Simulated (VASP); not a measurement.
Here is a VASP 6.6.1 calculation.

INCAR

```
SYSTEM = ZrB2
PREC = Accurate
ENCUT = 500
EDIFF = 1E-6
ISMEAR = -1
SIGMA = 0.1
LREAL = .FALSE.
LASPH = .TRUE.
NELM = 120
ALGO = Normal
ISIF = 2
LWAVE = .FALSE.
LCHARG = .FALSE.
NBANDS = 16
GGA_COMPAT = .FALSE.
```

The input KPOINTS:

```
Automatic mesh
0
G
  15 15 12
  0 0 0
```

POSCAR

```
ZrB2
1.0
    3.1327851049      0.0000000000      0.0000000000
   -1.5663925524      2.7130714854      0.0000000000
    0.0000000000      0.0000000000      3.4886168819
Zr B
1 2
Direct
    0.0000000000      0.0000000000      0.0000000000
    0.3333333333      0.6666666667      0.5000000000
    0.6666666667      0.3333333333      0.5000000000
```

Potentials or basis: VASP PAW LDA potentials, release 64 (Zr_sv, B).

The run is started by

```sh
$ cat potpaw_LDA.64/Zr_sv/POTCAR potpaw_LDA.64/B/POTCAR > POTCAR
$ mpirun -np 1 vasp_std > vasp.out
```

Question: Predict the pressure.

Answer: 0.6 GPa.

Question: Estimate the band gap on the k mesh.

Answer: Zero (bands 9 and 10 overlap by 1.03 eV).

Cost: the LDA single point behind this (3 atoms in its input) took 34 s (wall time) on one MPI rank of Intel Xeon (Emerald Rapids). The host was shared with other jobs, which can slow a run.
